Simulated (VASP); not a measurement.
The system is Fe.

```
Fe
1.0
    -1.44300    1.44300    1.44300
     1.44300   -1.44300    1.44300
     1.44300    1.44300   -1.44300
Fe
1
Cartesian
  0.0000 0.0000 0.0000
```

Base run:

* Program: VASP 6.6.1
* Functional: PBEsol
* Potentials or basis: VASP PAW PBE potentials, release 64 (Fe)
* Cutoff: 600 eV
* k mesh: 14 × 14 × 14
* Occupations: fermi-dirac, width 0.1 eV
* Spin: collinear spin, ferromagnetic start
* Starting moments: [1.6] μB
* Fixed moment: 1.4 μB

Its results: pressure -28.6 GPa; site moments Fe +1.42 μB.

The run is repeated on the same cell with these changes: fixed moment from 1.4 μB to 2.8 μB; moments at the start from [1.6] to [3.08]. What comes out?

Pressure -5.1 GPa; site moments Fe +2.77 μB.

Caveats: the cell stands under tension; the PAW data sets were made with another functional, which shifts forces and pressure a little; the total moment is fixed, so each spin has its own Fermi level and the state may be an excited one.

Run times: of two timed runs behind this (PBEsol single point), the shorter took 30 s of wall time and the longer 45 s, on one MPI rank of Intel Xeon (Emerald Rapids) or Intel Xeon 8481C. Launch command: `mpirun -np 1 vasp_std > vasp.out`. The hosts were shared with other jobs.
